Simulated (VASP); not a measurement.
A run of VASP 6.6.1 is set up as follows.

Contents of POSCAR:

```
BP
1.0
    0.0089910429      2.2659651511      2.2659651511
    2.2659651511      0.0089910429      2.2659651511
    2.2659651511      2.2659651511      0.0089910429
B P
1 1
Direct
    0.0001565426      0.0001565426      0.0001565426
    0.2498434574      0.2498434574      0.2498434574
```

INCAR.step1

```
SYSTEM = BP
ALGO     = Normal         ! electronic algorithm
EDIFF    = 1E-5           ! SCF threshold, eV
ENCUT    = 520            ! plane-wave cutoff, eV
GGA      = PE             ! functional
ISIF     = 2              ! what is computed and relaxed
ISMEAR   = 0              ! smearing method
LASPH    = .True.         ! aspherical terms in the spheres
LCHARG   = .False.        ! write CHGCAR
LREAL    = .False.        ! projectors in reciprocal space
LWAVE    = .True.         ! write WAVECAR
NBANDS   = 11             ! bands
NELM     = 80             ! most SCF steps
PREC     = Accurate       ! precision mode
SIGMA    = 0.01           ! smearing width, eV
```

The input INCAR.step2:

```
SYSTEM = BP
ALGO     = Normal         ! electronic algorithm
EDIFF    = 1E-6           ! SCF threshold, eV
ENCUT    = 520            ! plane-wave cutoff, eV
GGA      = PE             ! functional
HFSCREEN = 0.2079         ! screening, 1/A
ISIF     = 2              ! what is computed and relaxed
ISMEAR   = 0              ! smearing method
ISTART   = 1            
LASPH    = .True.         ! aspherical terms in the spheres
LCHARG   = .False.        ! write CHGCAR
LHFCALC  = .True.         ! exact exchange
LREAL    = .False.        ! projectors in reciprocal space
LWAVE    = .False.        ! write WAVECAR
NBANDS   = 11             ! bands
NELM     = 80             ! most SCF steps
PREC     = Accurate       ! precision mode
PRECFOCK = Normal       
SIGMA    = 0.01           ! smearing width, eV
```

KPOINTS

```
k-points
0
Gamma
  6 6 6
  0 0 0
```

Potentials or basis: VASP PAW PBE potentials, release 64 (B, P).

Run with:

```bash
$ cat potpaw_PBE.64/B/POTCAR potpaw_PBE.64/P/POTCAR > POTCAR
$ cp INCAR.step1 INCAR
$ mpirun -np 1 vasp_std > vasp.out
$ cp INCAR.step2 INCAR
$ mpirun -np 1 vasp_std > vasp.out
```

Question: What does it give for the pressure?

Answer: -0.3 GPa.

Question: Estimate the band gap on the k mesh.

Answer: 2.02 eV (least direct gap 4.26 eV).

Stress tensor (GPa, compression positive):
```
-0.34 -0.79 -0.79
-0.79 -0.34 -0.79
-0.79 -0.79 -0.34
```

Caveat: the cell differs from its parent crystal (epitaxial 111 strain -0.5%); the PAW data sets were made with another functional, which shifts forces and pressure a little. A k mesh can miss the band edges.

Cost: the HSE06 single point behind this (2 atoms in its input) took 5.9 min of wall time on one MPI rank of AMD EPYC 9R45 (Zen 5). The host was shared with other jobs, which can slow a run.
